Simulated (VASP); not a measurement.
# Au (Pm-3m) in VASP: single point with PBE

Aim: the single point of Au with PBE.

Everything below comes from runs of VASP 6.6.1. Logs are shortened: lines on timing, memory, paths and dates and some standing lists are left out, and cuts for length are marked.

### Step 1. The cell of the first run

Symmetry: Pm-3m, No. 221, cubic system. The conventional cell has a = 2.802 Å, b = 2.802 Å, c = 2.802 Å, α = 90.00°, β = 90.00°, γ = 90.00°. Au (site symmetry m-3m) has 6 Au at 2.80 Å within 3.7 Å.

### Step 2. Single point, PBE (volume scaled by 1.06)

File INCAR:

```
PREC = Accurate ; ENCUT = 520
EDIFF = 1E-7 ; ISMEAR = -1
SIGMA = 0.08 ; LREAL = False
LASPH = True ; NELM = 80
ALGO = Normal ; ISIF = 2
LWAVE = False ; LCHARG = False
GGA = PE ; NBANDS = 12
```

File KPOINTS:

```
regular mesh
0
Gamma
  12 12 12
```

File POSCAR:

```
Au
1.0
    2.8017295221      0.0000000000      0.0000000000
    0.0000000000      2.8017295221      0.0000000000
    0.0000000000      0.0000000000      2.8017295221
Au
1
Direct
    0.0000000000      0.0000000000      0.0000000000
```

Potentials or basis: VASP PAW PBE potentials, release 64 (Au).

On the command line:

```
$ cat potpaw_PBE.64/Au/POTCAR > POTCAR
$ mpirun -np 1 vasp_std > vasp.out
```

OUTCAR:

```text
PREC = Accurate
   ENCUT = 520
   EDIFF = 1E-7
   ISMEAR = -1
   LREAL = False
   LASPH = True
   NELM = 80
   ISIF = 2
   GGA = PE

 ion  position               nearest neighbor table
   1  0.000  0.000  0.000-

  LATTYP: Found a simple cubic cell.
 ALAT       =     2.8017295221

  Lattice vectors:

 A1 = (   2.8017295221,   0.0000000000,   0.0000000000)
 A2 = (   0.0000000000,   2.8017295221,   0.0000000000)
 A3 = (   0.0000000000,   0.0000000000,   2.8017295221)

Analysis of symmetry for initial positions (statically):
=====================================================================
 Subroutine PRICEL returns:
 Original cell was already a primitive cell.

 Routine SETGRP: Setting up the symmetry group for a
 simple cubic supercell.

 Subroutine GETGRP returns: Found 48 space group operations
 (whereof 48 operations were pure point group operations)
 out of a pool of 48 trial point group operations.

The static configuration has the point symmetry O_h .

Analysis of symmetry for dynamics (positions and initial velocities):
=====================================================================
 Subroutine PRICEL returns:
 Original cell was already a primitive cell.

 Routine SETGRP: Setting up the symmetry group for a
 simple cubic supercell.

 Subroutine GETGRP returns: Found 48 space group operations
 (whereof 48 operations were pure point group operations)
 out of a pool of 48 trial point group operations.

The dynamic configuration has the point symmetry O_h .

 Subroutine INISYM returns: Found 48 space group operations
 (whereof 48 operations are pure point group operations),
 and found     1 'primitive' translations

----------------------------------------------------------------------------------------

                                     Primitive cell

  volume of cell :      21.9927

  direct lattice vectors                    reciprocal lattice vectors
     2.801729522  0.000000000  0.000000000     0.356922391  0.000000000  0.000000000
     0.000000000  2.801729522  0.000000000     0.000000000  0.356922391  0.000000000
     0.000000000  0.000000000  2.801729522     0.000000000  0.000000000  0.356922391

  length of vectors
     2.801729522  2.801729522  2.801729522     0.356922391  0.356922391  0.356922391

  position of ions in fractional coordinates (direct lattice)
     0.000000000  0.000000000  0.000000000

  ion indices of the primitive-cell ions
   primitive index   ion index
                 1           1

----------------------------------------------------------------------------------------

 KPOINTS: regular mesh

Automatic generation of k-mesh.
 Grid dimensions read from file:
 generate k-points for:   12   12   12

 Generating k-lattice:

  Cartesian coordinates                     Fractional coordinates (reciprocal lattice)
     0.029743533  0.000000000  0.000000000     0.083333333  0.000000000  0.000000000
     0.000000000  0.029743533  0.000000000     0.000000000  0.083333333  0.000000000
     0.000000000  0.000000000  0.029743533     0.000000000  0.000000000  0.083333333

  Length of vectors
     0.029743533  0.029743533  0.029743533

  Shift w.r.t. Gamma in fractional coordinates (k-lattice)
     0.000000000  0.000000000  0.000000000

 Subroutine IBZKPT returns following result:
 ===========================================

 Found     84 irreducible k-points:

 Following reciprocal coordinates:
            Coordinates               Weight
  0.000000  0.000000  0.000000      1.000000
  0.083333  0.000000  0.000000      6.000000
  0.166667  0.000000  0.000000      6.000000
  0.250000  0.000000  0.000000      6.000000
  0.333333  0.000000  0.000000      6.000000
  0.416667  0.000000  0.000000      6.000000
[... 16 lines left out ...]
  0.333333  0.333333  0.000000     12.000000
  0.416667  0.333333  0.000000     24.000000
 [... further k-points ...]
   k-points           NKPTS =     84   k-points in BZ     NKDIM =     84   number of bands    NBANDS=     12
   number of dos      NEDOS =    301   number of ions     NIONS =      1
   total plane-waves  NPLWV =  13824
   dimension x,y,z NGX =    24 NGY =   24 NGZ =   24
   dimension x,y,z NGXF=    48 NGYF=   48 NGZF=   48
   ions per type =               1
   NGX,Y,Z   is equivalent  to a cutoff of  14.24, 14.24, 14.24 a.u.
   NGXF,Y,Z  is equivalent  to a cutoff of  28.48, 28.48, 28.48 a.u.
 SYSTEM =  unknown system
   PREC   = accura    normal or accurate (medium, high low for compatibility)
   ISTART =      0    job   : 0-new  1-cont  2-samecut
   ICHARG =      2    charge: 1-file 2-atom 10-const
   ISPIN  =      1    spin polarized calculation?
   LNONCOLLINEAR =      F non collinear calculations
   LSORBIT =      F    spin-orbit coupling
   LASPH  =      T    aspherical Exc in radial PAW
   ENCUT  =  520.0 eV  38.22 Ry    6.18 a.u.   5.21  5.21  5.21*2*pi/ulx,y,z
   NELM   =     80;   NELMIN=  2; NELMDL= -5     # of ELM steps
   EDIFF  = 0.1E-06   stopping-criterion for ELM
   LREAL  =      F    real-space projection
   EDIFFG = 0.1E-05   stopping-criterion for IOM
   NSW    =      0    number of steps for IOM
   IBRION =     -1    ionic relax: 0-MD 1-quasi-New 2-CG
   NFREE  =      0    steps in history (QN), initial steepest desc. (CG)
   ISIF   =      2    stress and relaxation
   ISYM   =      2    0-nonsym 1-usesym 2-fastsym
   POTIM  = 0.5000    time-step for ionic-motion
   TEBEG  =    0.0;   TEEND  =   0.0 temperature during run
   PSTRESS=    0.0 pullay stress
   NELECT =      11.0000    total number of electrons
   NUPDOWN=      -1.0000    fix difference up-down
   EMIN   =  10.00;   EMAX   =-10.00  energy-range for DOS
   EFERMI =   0.00;   METHOD = LEGACY
   ISMEAR =    -1;   SIGMA  =   0.08  broadening in eV -4-tet -1-fermi 0-gaus
   EFERMI_NEDOS =   21; number of points for ismear=-14 and -15
   IALGO  =     38    algorithm
   IMIX   =      4    mixing-type and parameters
     AMIX     =   0.40;   BMIX     =  1.00
     AMIX_MAG =   1.60;   BMIX_MAG =  1.00
  volume/ion in A,a.u.               =      21.99       148.41
  Fermi-wavevector in a.u.,A,eV,Ry     =   1.299510  2.455717 22.976504  1.688725
  Thomas-Fermi vector in A             =   2.430769
   LORBIT       =      0    0 simple, 1 ext, 2 COOP (PROOUT), +10 PAW based schemes
   GGA     = PE    functional components
   LHFCALC =     F    Hartree Fock is set to
   AEXX    =    0.0000 exact exchange contribution
   IVDW    =     0    specifies the selected vdW correction
   LEPSILON=     F    determine dielectric tensor
   LRPA    =     F    only Hartree local field effects (RPA)
 non-spin polarized calculation
  energy-cutoff  :      520.00
  volume of cell :       21.99
 maximum number of plane-waves:       624
 NGX is ok and might be reduce to    24
   NGX = 11   NGY = 11   NGZ = 11

 number of electron      10.9999999 magnetization

 Free energy of the ion-electron system (eV)
  ---------------------------------------------------
  ext. energy  EPLUGINS =         0.00000000
  ---------------------------------------------------
  free energy    TOTEN  =        -3.00236141 eV

  energy without entropy =       -2.99563030  energy(sigma->0) =       -2.99899585

 E-fermi :   5.5730     XC(G=0): -11.0997

 val. band max:        5.5133444039   @ k =   0.4167   0.2500   0.0000
 cond. band min:       5.5974820371   @ k =   0.4167   0.1667   0.1667
 fundamental gap:      0.0841376332
 Fermi energy:         5.5730489508

 k-point     1 :       0.0000    0.0000    0.0000
  band No.  band energies     occupation
      1      -1.7441      2.00000
      2       0.3123      2.00000
      3       0.3123      2.00000
      4       4.0896      2.00000
      5       4.0896      2.00000
      6       4.0896      2.00000
      7      19.0542      0.00000
      8      19.0542      0.00000
      9      19.0542      0.00000
     10      23.5845      0.00000
     11      25.9545      0.00000
     12      25.9545      0.00000

 k-point     2 :       0.0833    0.0000    0.0000
  band No.  band energies     occupation
      1      -1.5855      2.00000
      2       0.3353      2.00000
      3       0.4333      2.00000
      4       3.9920      2.00000
      5       3.9920      2.00000
      6       4.0975      2.00000
      7      17.7568      0.00000
      8      19.3101      0.00000
      9      19.3101      0.00000
     10      24.2235      0.00000
     11      25.5147      0.00000
     12      26.8186      0.00000

 k-point     3 :       0.1667    0.0000    0.0000
  band No.  band energies     occupation
      1      -1.1639      2.00000
      2       0.3983      2.00000
      3       0.8271      2.00000
      4       3.7360      2.00000
      5       3.7360      2.00000
      6       4.1192      2.00000
      7      15.4336      0.00000
      8      20.0285      0.00000
      9      20.0285      0.00000
     10      24.5253      0.00000
     11      24.5783      0.00000
     12      29.3471      0.00000

 k-point     4 :       0.2500    0.0000    0.0000
  band No.  band energies     occupation
      1      -0.6384      2.00000
      2       0.4863      2.00000
      3       1.5825      2.00000
      4       3.4084      2.00000
      5       3.4084      2.00000
      6       4.1490      2.00000
      7      13.0353      0.00000
      8      21.0822      0.00000
      9      21.0822      0.00000
     10      23.4515      0.00000
     11      24.5476      0.00000
     12      31.6971      0.00000

 k-point     5 :       0.3333    0.0000    0.0000
  band No.  band energies     occupation
      1      -0.1861      2.00000
      2       0.5762      2.00000
      3       2.7565      2.00000
      4       3.1026      2.00000
      5       3.1026      2.00000
      6       4.1789      2.00000
      7      10.7429      0.00000
      8      22.2941      0.00000
      9      22.2941      0.00000
     10      22.5563      0.00000
     11      24.2523      0.00000
     12      30.9302      0.00000
[... 228 lines left out ...]
      1       0.6512      2.00000
      2       1.3439      2.00000
      3       2.3447      2.00000
      4       2.9976      2.00000
      5       3.5782      2.00000
      6       5.5133      1.35675
      7       9.7546      0.00000
      8      16.9127      0.00000
      9      20.4806      0.00000
     10      24.0689      0.00000
     11      25.9090      0.00000
     12      28.6175      0.00000

 k-point    22 :       0.5000    0.2500    0.0000
  band No.  band energies     occupation
      1       0.7107      2.00000
      2       1.2964      2.00000
      3       2.3557      2.00000
      4       2.9254      2.00000
      5       3.5897      2.00000
      6       7.4791      0.00000
      7       7.5955      0.00000
      8      17.7307      0.00000
      9      19.4892      0.00000
     10      23.8055      0.00000
     11      26.7772      0.00000
     12      28.4358      0.00000

 k-point    23 :       0.3333    0.3333    0.0000
  band No.  band energies     occupation
      1       0.6578      2.00000
      2       1.1573      2.00000
      3       3.1431      2.00000
      4       3.2226      2.00000
      5       3.2874      2.00000
      6       4.5607      1.99999
      7      12.1462      0.00000
      8      14.2171      0.00000
      9      20.4289      0.00000
     10      24.9483      0.00000
     11      25.8835      0.00000
     12      27.3772      0.00000

 k-point    24 :       0.4167    0.3333    0.0000
  band No.  band energies     occupation
      1       0.7709      2.00000
      2       0.9264      2.00000
      3       3.0520      2.00000
      4       3.2942      2.00000
      5       3.5186      2.00000
      6       6.1184      0.00219
      7      10.3416      0.00000
      8      14.6631      0.00000
      9      18.8854      0.00000
     10      24.7825      0.00000
     11      27.0625      0.00000
     12      27.1390      0.00000

 [... further k-points ...]

------------------------ aborting loop because EDIFF is reached ----------------------------------------

  FORCE on cell =-STRESS in cart. coord.  units (eV):
  Direction    XX          YY          ZZ          XY          YZ          ZX
  --------------------------------------------------------------------------------------
  -------------------------------------------------------------------------------------
  Total       -0.7275123     -0.7275123     -0.7275123     -0.0000000      0.0000000     -0.0000000
  in kB      -52.9995648    -52.9995648    -52.9995648     -0.0000000      0.0000000     -0.0000000
  external PRESSURE =     -52.9995648 kB  Pullay stress =       0.0000000 kB

 VOLUME and BASIS-vectors are now :
 -----------------------------------------------------------------------------
  energy-cutoff  :      520.00
  volume of cell :       21.99
      direct lattice vectors                 reciprocal lattice vectors
     2.801729522  0.000000000  0.000000000     0.356922391  0.000000000  0.000000000
     0.000000000  2.801729522  0.000000000     0.000000000  0.356922391  0.000000000
     0.000000000  0.000000000  2.801729522     0.000000000  0.000000000  0.356922391

 POSITION                                       TOTAL-FORCE (eV/Angst)
 -----------------------------------------------------------------------------------
      0.00000      0.00000      0.00000         0.000000      0.000000      0.000000
 -----------------------------------------------------------------------------------
    total drift:                                0.000000      0.000000      0.000000

  FREE ENERGIE OF THE ION-ELECTRON SYSTEM (eV)
  ---------------------------------------------------
  free  energy   TOTEN  =        -3.0023614069 eV

  energy  without entropy=       -2.9956303026  energy(sigma->0) =       -2.99899585
```

It took 18 s on 1 thread of Intel Xeon 8259CL, shared host; peak memory 0.15 GiB.

What came out:

* Free energy: -3.0024 eV
* Pressure: -5.3 GPa

Levels at points of the mesh, in eV from the Fermi level:
```
           k point  band 3  band 4  band 5  band 6  band 7  band 8
(0.00, 0.00, 0.00)   -5.26   -1.48   -1.48   -1.48   13.48   13.48
(0.50, 0.00, 0.00)   -2.76   -2.76   -1.36   -0.21    1.76   16.20
(0.50, 0.50, 0.00)   -2.53   -2.53   -0.45    3.83    3.83    5.81
(0.50, 0.50, 0.50)   -4.57   -0.37   -0.37    8.11    8.11    8.11
```

Caveat: spin-orbit coupling is left out, which moves the levels of the heavy elements.
